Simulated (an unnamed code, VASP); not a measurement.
**Two plane-wave programs on Zr2CO2**

```
O Zr C
1.0
     3.24847    0.00000    0.00000
    -1.62423    2.81325    0.00000
     0.00000    0.00000   22.80000
O Zr C
2 2 1
Direct
  0.00000 0.00000 0.46595
  0.66667 0.33333 0.67148
  0.66667 0.33333 0.50715
  0.00000 0.00000 0.62996
  0.33333 0.66667 0.56855
```

Alike in both runs: task single point; functional PBE; dispersion D3(BJ); k mesh 12 × 12 × 1; occupations gaussian, width 0.04 eV; no spin polarisation.

|  | VASP | unnamed code |
| --- | --- | --- |
| version | VASP 6.6.1 | unnamed code |
| potentials or method | VASP PAW PBE potentials, release 64 (O, Zr_sv, C), cutoff 520 eV | scalar-relativistic, plane waves, PAW |
| valence electrons in the cell | 40 | 40 |

```tsv
	VASP	unnamed code	unnamed code less VASP
gap on the k mesh at the Fermi level (eV)	0.85	0.85	+0.002
least direct gap on the mesh (eV)	1.82	1.82	+0.003
rms of the force components (eV/Å)	0.043	0.033	-0.0093
```

The unnamed code's warnings: xc potential rough in thin density.

Cost of the runs:

|  | VASP | unnamed code |
| --- | --- | --- |
| wall time | not given | 4.4 s |
| run on | 1 core | 2 threads |
| processor | Intel Xeon 8259CL | Intel Xeon 6975P-C (Granite Rapids) |
| launch command | `mpirun -np 1 vasp_std > vasp.out` | `dft run input.yaml --threads 2 --pin off --max-ram 5120MiB --backend cpu --events-out ev --progress --plain --runs-dir out` |

Each time is that of a single run on a host shared with other jobs, which can slow it. A run may also have computed things that aren't shown. The unnamed code was a development build.
